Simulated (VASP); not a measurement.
# Se (R-3m) in VASP: relaxation of cell and atoms with PBE

Aim: the relaxation of cell and atoms of Se with PBE.

Program: VASP 6.6.1. These are calculated values, not measurements. Logs are shortened: lines on timing, memory, paths and dates and some standing lists are left out, and cuts for length are marked.

### 1 The cell of the first run

Symmetry: R-3m, No. 166, trigonal system. The conventional cell has a = 3.739 Å, b = 3.739 Å, c = 9.908 Å, α = 90.00°, β = 90.00°, γ = 120.00°. Within 3.3 Å of Se (site symmetry 3m) lie 6 Se at 2.52 to 2.95 Å.

### 2 Relaxation of cell and atoms, PBE, target pressure 8.6 GPa, at which the enthalpy is minimised

Contents of INCAR:

```
SYSTEM = Se
PREC = Accurate
ENCUT = 600
EDIFF = 1E-7
ISMEAR = -1
SIGMA = 0.05
LREAL = .FALSE.
LASPH = .TRUE.
NELM = 100
ALGO = Normal
ISIF = 3
LWAVE = .FALSE.
LCHARG = .FALSE.
GGA = PE
IBRION = 2
NSW = 60
EDIFFG = -0.005
PSTRESS = 86.0
```

Contents of KPOINTS:

```
Automatic mesh
0
G
  12 12 12
  0 0 0
```

Contents of POSCAR:

```
Se
1.0
    1.8695140878     -1.0793644618      3.3028082218
    0.0000000000      2.1587289237      3.3028082218
   -1.8695140878     -1.0793644618      3.3028082218
Se
2
Direct
    0.2320000000      0.2320000000      0.2320000000
   -0.2320000000     -0.2320000000     -0.2320000000
```

Potentials or basis: VASP PAW PBE potentials, release 64 (Se).

Run with:

```sh
cat potpaw_PBE.64/Se/POTCAR > POTCAR
mpirun -np 1 vasp_std > vasp.out
```

OUTCAR:

```text
SYSTEM = Se
   PREC = Accurate
   ENCUT = 600
   EDIFF = 1E-7
   ISMEAR = -1
   LREAL = .FALSE.
   LASPH = .TRUE.
   NELM = 100
   ISIF = 3
   GGA = PE
   IBRION = 2
   NSW = 60
   EDIFFG = -0.005
   PSTRESS = 86.0

 ion  position               nearest neighbor table
   1  0.232  0.232  0.232-   2 2.52   2 2.52   2 2.52
   2  0.768  0.768  0.768-   1 2.52   1 2.52   1 2.52

  LATTYP: Found a trigonal (rhomboedric) cell.
 ALAT       =     3.9457132075
 COS(alpha) =     0.5510102270

  Lattice vectors:

 A1 = (   1.8695140878,  -1.0793644618,   3.3028082218)
 A2 = (   0.0000000000,   2.1587289237,   3.3028082218)
 A3 = (  -1.8695140878,  -1.0793644618,   3.3028082218)

Analysis of symmetry for initial positions (statically):
=====================================================================
 Subroutine PRICEL returns:
 Original cell was already a primitive cell.

 Routine SETGRP: Setting up the symmetry group for a
 trigonal (rhombohedral) supercell.

 Subroutine GETGRP returns: Found 12 space group operations
 (whereof 12 operations were pure point group operations)
 out of a pool of 12 trial point group operations.

The static configuration has the point symmetry D_3d.

Analysis of symmetry for dynamics (positions and initial velocities):
=====================================================================
 Subroutine PRICEL returns:
 Original cell was already a primitive cell.

 Routine SETGRP: Setting up the symmetry group for a
 trigonal (rhombohedral) supercell.

 Subroutine GETGRP returns: Found 12 space group operations
 (whereof 12 operations were pure point group operations)
 out of a pool of 12 trial point group operations.

The dynamic configuration has the point symmetry D_3d.

 Subroutine INISYM returns: Found 12 space group operations
 (whereof 12 operations are pure point group operations),
 and found     1 'primitive' translations

----------------------------------------------------------------------------------------

                                     Primitive cell

  volume of cell :      39.9882

  direct lattice vectors                    reciprocal lattice vectors
     1.869514088 -1.079364462  3.302808222     0.267449175 -0.154411853  0.100924217
     0.000000000  2.158728924  3.302808222     0.000000000  0.308823706  0.100924217
    -1.869514088 -1.079364462  3.302808222    -0.267449175 -0.154411853  0.100924217

  length of vectors
     3.945713208  3.945713208  3.945713208     0.324896567  0.324896567  0.324896567

  position of ions in fractional coordinates (direct lattice)
     0.232000000  0.232000000  0.232000000
     0.768000000  0.768000000  0.768000000

  ion indices of the primitive-cell ions
   primitive index   ion index
                 1           1
                 2           2

----------------------------------------------------------------------------------------

 KPOINTS: Automatic mesh

Automatic generation of k-mesh.
 Grid dimensions read from file:
 generate k-points for:   12   12   12

 Generating k-lattice:

  Cartesian coordinates                     Fractional coordinates (reciprocal lattice)
     0.022287431 -0.012867654  0.008410351     0.083333333  0.000000000  0.000000000
     0.000000000  0.025735309  0.008410351    -0.000000000  0.083333333 -0.000000000
    -0.022287431 -0.012867654  0.008410351     0.000000000  0.000000000  0.083333333

  Length of vectors
     0.027074714  0.027074714  0.027074714

  Shift w.r.t. Gamma in fractional coordinates (k-lattice)
     0.000000000  0.000000000  0.000000000

 Subroutine IBZKPT returns following result:
 ===========================================

 Found    189 irreducible k-points:

 Following reciprocal coordinates:
            Coordinates               Weight
  0.000000  0.000000  0.000000      1.000000
  0.083333  0.000000 -0.000000      6.000000
  0.166667  0.000000 -0.000000      6.000000
  0.250000  0.000000  0.000000      6.000000
  0.333333 -0.000000 -0.000000      6.000000
  0.416667  0.000000  0.000000      6.000000
[... 16 lines left out ...]
  0.500000  0.166667  0.000000     12.000000
 -0.416667  0.166667 -0.000000     12.000000
 [... further k-points ...]
   k-points           NKPTS =    189   k-points in BZ     NKDIM =    189   number of bands    NBANDS=     10
   number of dos      NEDOS =    301   number of ions     NIONS =      2
   total plane-waves  NPLWV =  32768
   dimension x,y,z NGX =    32 NGY =   32 NGZ =   32
   dimension x,y,z NGXF=    64 NGYF=   64 NGZF=   64
   ions per type =               2
   NGX,Y,Z   is equivalent  to a cutoff of  13.48, 13.48, 13.48 a.u.
   NGXF,Y,Z  is equivalent  to a cutoff of  26.97, 26.97, 26.97 a.u.
 SYSTEM =  Se
   PREC   = accura    normal or accurate (medium, high low for compatibility)
   ISTART =      0    job   : 0-new  1-cont  2-samecut
   ICHARG =      2    charge: 1-file 2-atom 10-const
   ISPIN  =      1    spin polarized calculation?
   LNONCOLLINEAR =      F non collinear calculations
   LSORBIT =      F    spin-orbit coupling
   LASPH  =      T    aspherical Exc in radial PAW
   ENCUT  =  600.0 eV  44.10 Ry    6.64 a.u.   7.88  7.88  7.88*2*pi/ulx,y,z
   NELM   =    100;   NELMIN=  2; NELMDL= -5     # of ELM steps
   EDIFF  = 0.1E-06   stopping-criterion for ELM
   LREAL  =      F    real-space projection
   EDIFFG = -.5E-02   stopping-criterion for IOM
   NSW    =     60    number of steps for IOM
   IBRION =      2    ionic relax: 0-MD 1-quasi-New 2-CG
   NFREE  =      1    steps in history (QN), initial steepest desc. (CG)
   ISIF   =      3    stress and relaxation
   ISYM   =      2    0-nonsym 1-usesym 2-fastsym
   POTIM  = 0.5000    time-step for ionic-motion
   TEBEG  =    0.0;   TEEND  =   0.0 temperature during run
   PSTRESS=   86.0 pullay stress
   NELECT =      12.0000    total number of electrons
   NUPDOWN=      -1.0000    fix difference up-down
   EMIN   =  10.00;   EMAX   =-10.00  energy-range for DOS
   EFERMI =   0.00;   METHOD = LEGACY
   ISMEAR =    -1;   SIGMA  =   0.05  broadening in eV -4-tet -1-fermi 0-gaus
   EFERMI_NEDOS =   21; number of points for ismear=-14 and -15
   IALGO  =     38    algorithm
   IMIX   =      4    mixing-type and parameters
     AMIX     =   0.40;   BMIX     =  1.00
     AMIX_MAG =   1.60;   BMIX_MAG =  1.00
  volume/ion in A,a.u.               =      19.99       134.93
  Fermi-wavevector in a.u.,A,eV,Ry     =   1.096036  2.071207 16.344605  1.201295
  Thomas-Fermi vector in A             =   2.232370
   LORBIT       =      0    0 simple, 1 ext, 2 COOP (PROOUT), +10 PAW based schemes
   GGA     = PE    functional components
   LHFCALC =     F    Hartree Fock is set to
   AEXX    =    0.0000 exact exchange contribution
   IVDW    =     0    specifies the selected vdW correction
   LEPSILON=     F    determine dielectric tensor
   LRPA    =     F    only Hartree local field effects (RPA)
 conjugate gradient relaxation of ions
 non-spin polarized calculation
  energy-cutoff  :      600.00
  volume of cell :       39.99
 maximum number of plane-waves:      1370
   NGX = 15   NGY = 15   NGZ = 15

--------------------------------------- Ionic step        1  -------------------------------------------

 number of electron      12.0000000 magnetization

 Free energy of the ion-electron system (eV)
  ---------------------------------------------------
  ext. energy  EPLUGINS =         0.00000000
  ---------------------------------------------------
  free energy    TOTEN  =        -5.88520236 eV

  energy without entropy =       -5.87378239  energy(sigma->0) =       -5.87949238

------------------------ aborting loop because EDIFF is reached ----------------------------------------

  FORCE on cell =-STRESS in cart. coord.  units (eV):
  Direction    XX          YY          ZZ          XY          YZ          ZX
  --------------------------------------------------------------------------------------
  -------------------------------------------------------------------------------------
  Total        5.2562524      5.2562524      3.1146851     -0.0000000      0.0000000     -0.0000000
  in kB      210.5985265    210.5985265    124.7938717     -0.0000000      0.0000000     -0.0000000
  external PRESSURE =      95.9969749 kB  Pullay stress =      86.0000000 kB
[... 61 lines left out ...]
  enthalpy is  TOTEN    =        -4.0915849917 eV   P V=        2.5384755622

--------------------------------------- Ionic step        3  -------------------------------------------

 number of electron      12.0000000 magnetization

 E-fermi :   4.8288     XC(G=0):  -9.9499

 val. band max:        4.8113102744   @ k =  -0.2500   0.5000   0.0833
 cond. band min:       4.8289800628   @ k =   0.2500   0.2500   0.2500
 fundamental gap:      0.0176697884
 Fermi energy:         4.8287683515

 k-point     1 :       0.0000    0.0000    0.0000
  band No.  band energies     occupation
      1     -11.3613      2.00000
      2      -5.0079      2.00000
      3       1.1983      2.00000
      4       1.5372      2.00000
      5       1.5372      2.00000
      6       6.1008      0.00000
      7       6.1008      0.00000
      8       6.1249      0.00000
      9      10.4985      0.00000
     10      10.8719      0.00000
[... 328 lines left out ...]
  FREE ENERGIE OF THE ION-ELECTRON SYSTEM (eV)
  ---------------------------------------------------
  free  energy   TOTEN  =        -6.5728846752 eV

  energy  without entropy=       -6.5633326891  energy(sigma->0) =       -6.56810868

  enthalpy is  TOTEN    =        -4.1651976484 eV   P V=        2.4076870268

[... ionic steps 4 to 12 ...]

--------------------------------------- Ionic step       13  -------------------------------------------

 number of electron      12.0000001 magnetization

------------------------ aborting loop because EDIFF is reached ----------------------------------------

  FORCE on cell =-STRESS in cart. coord.  units (eV):
  Direction    XX          YY          ZZ          XY          YZ          ZX
  --------------------------------------------------------------------------------------
  -------------------------------------------------------------------------------------
  Total        2.2230704      2.2230704      2.2262739      0.0000000      0.0000000      0.0000000
  in kB       86.5844059     86.5844059     86.7091795      0.0000000      0.0000000      0.0000000
  external PRESSURE =       0.6259971 kB  Pullay stress =      86.0000000 kB
[... 61 lines left out ...]
  enthalpy is  TOTEN    =        -4.3476752815 eV   P V=        2.2088264913

--------------------------------------- Ionic step       15  -------------------------------------------

 number of electron      12.0000001 magnetization

 Free energy of the ion-electron system (eV)
  ---------------------------------------------------
  ext. energy  EPLUGINS =         0.00000000
  ---------------------------------------------------
  free energy    TOTEN  =        -6.55700612 eV

  energy without entropy =       -6.54926478  energy(sigma->0) =       -6.55313545

 E-fermi :   5.8921     XC(G=0): -10.3437

 val. band max:        5.8884870857   @ k =   0.2500   0.2500  -0.0000
 cond. band min:       5.9489955075   @ k =  -0.4167   0.5000   0.2500
 fundamental gap:      0.0605084218
 Fermi energy:         5.8921208329

 k-point     1 :       0.0000    0.0000    0.0000
  band No.  band energies     occupation
      1     -11.0428      2.00000
      2      -3.6407      2.00000
      3       2.1663      2.00000
      4       2.1663      2.00000
      5       2.1759      2.00000
      6       7.4100      0.00000
      7       7.4146      0.00000
      8       7.4146      0.00000
      9      11.3608      0.00000
     10      11.3732      0.00000
[... 328 lines left out ...]
  FREE ENERGIE OF THE ION-ELECTRON SYSTEM (eV)
  ---------------------------------------------------
  free  energy   TOTEN  =        -6.5570061219 eV

  energy  without entropy=       -6.5492647757  energy(sigma->0) =       -6.55313545

  enthalpy is  TOTEN    =        -4.3476799808 eV   P V=        2.2093261411

 reached required accuracy - stopping structural energy minimisation
```

Wall time 5.6 min (1 thread of Intel Xeon Platinum 8259CL at 2.50GHz (Skylake/Cascade Lake), shared host); peak memory 0.25 GiB.

Results:

| Quantity | Value |
| --- | --- |
| Free energy | -6.5570 eV |
| Relaxed volume | 20.58 Å³/atom |
| Relaxed cell | a = 3.874 Å, b = 3.874 Å, c = 3.874 Å, α = 60.04°, β = 60.04°, γ = 60.04° |
| Space group after relaxing (to 0.1 Å) | Pm-3m (No. 221) |
| Energy change on relaxing (the run minimises the enthalpy) | -335.9 meV/atom |
| Ionic steps | 15 |
| Pressure after relaxing | 8.6 GPa |
| Band gap on the k mesh | zero (bands 6 and 7 overlap by 4.65 eV) |

Step by step:
```tsv
step	energy change (eV)	largest force (eV/Å)	pressure (GPa)	volume (Å³)
1	0.0000	3.0015	18.20	39.99
2	-0.7449	0.3538	-2.52	47.29
3	-0.6877	1.0130	1.75	44.86
4	-0.6743	0.0709	8.44	41.22
5	-0.6776	0.0457	8.28	41.28
6	-0.6689	0.0168	8.71	41.11
7	-0.6709	0.0029	8.62	41.15
8	-0.6711	0.0040	8.61	41.15
9	-0.6719	0.0072	8.58	41.17
10	-0.6733	0.0134	8.53	41.19
11	-0.6753	0.0251	8.42	41.23
12	-0.6740	0.0171	8.49	41.20
13	-0.6705	0.0065	8.66	41.14
14	-0.6713	0.0088	8.62	41.15
15	-0.6718	0.0017	8.60	41.16
```

Final structure:
```
Se
1.0
     1.93828   -1.11907    3.16263
     0.00000    2.23813    3.16263
    -1.93828   -1.11907    3.16263
Se
2
Direct
  0.24999 0.24999 0.24999
  0.75001 0.75001 0.75001
```

Levels at points of the mesh, in eV from the Fermi level:
| k point | band 3 | band 4 | band 5 | band 6 | band 7 | band 8 | band 9 | band 10 |
| --- | --- | --- | --- | --- | --- | --- | --- | --- |
| (0.00, 0.00, 0.00) | -3.73 | -3.73 | -3.72 | 1.52 | 1.52 | 1.52 | 5.47 | 5.48 |
| (0.50, 0.00, 0.00) | -2.49 | -2.49 | -2.49 | -2.48 | -2.02 | -2.02 | 9.32 | 9.32 |
| (0.50, 0.50, 0.00) | -7.83 | -5.66 | -5.65 | 2.35 | 3.19 | 3.19 | 4.71 | 9.92 |
| (0.50, 0.50, 0.50) | -2.49 | -2.49 | -2.49 | -2.49 | -2.03 | -2.03 | 9.32 | 9.33 |

Caveat: the cell is relaxed towards a set pressure, so the run minimises the enthalpy, not the energy.

The gap in the log of VASP goes by the Fermi energy; the results here count the filled bands.